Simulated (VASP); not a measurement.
A run of VASP 6.6.1:

INCAR

```
SYSTEM = MgS
PREC = Accurate ; ENCUT = 600
EDIFF = 1E-6 ; ISMEAR = 0
SIGMA = 0.1 ; LREAL = .FALSE.
LASPH = .TRUE. ; NELM = 120
ALGO = Normal ; ISIF = 2
LWAVE = .FALSE. ; LCHARG = .FALSE.
GGA = CA ; NBANDS = 11
GGA_COMPAT = .FALSE.
```

Contents of KPOINTS:

```
regular mesh
0
G
  6 6 6
  0 0 0
```

The input POSCAR:

```
MgS
1.0
    0.0000000000      2.8331200500      2.8331200500
    2.8331200500      0.0000000000      2.8331200500
    2.8331200500      2.8331200500      0.0000000000
Mg S
1 1
Direct
    0.0000000000      0.0000000000      0.0000000000
    0.2500000000      0.2500000000      0.2500000000
```

Potentials or basis: VASP PAW LDA potentials, release 64 (Mg, S).

Launch:

```console
$ cat potpaw_LDA.64/Mg/POTCAR potpaw_LDA.64/S/POTCAR > POTCAR
$ mpirun -np 1 vasp_std > vasp.out
```

Hardware: 1 thread of Intel Xeon 8481C (shared host).

How long does it take, and how much memory?

Run time: 3.5 s on 1 thread of Intel Xeon 8481C, with other jobs on the host, peak memory 0.15 GiB. Counts: scf iterations 12, k points 16.
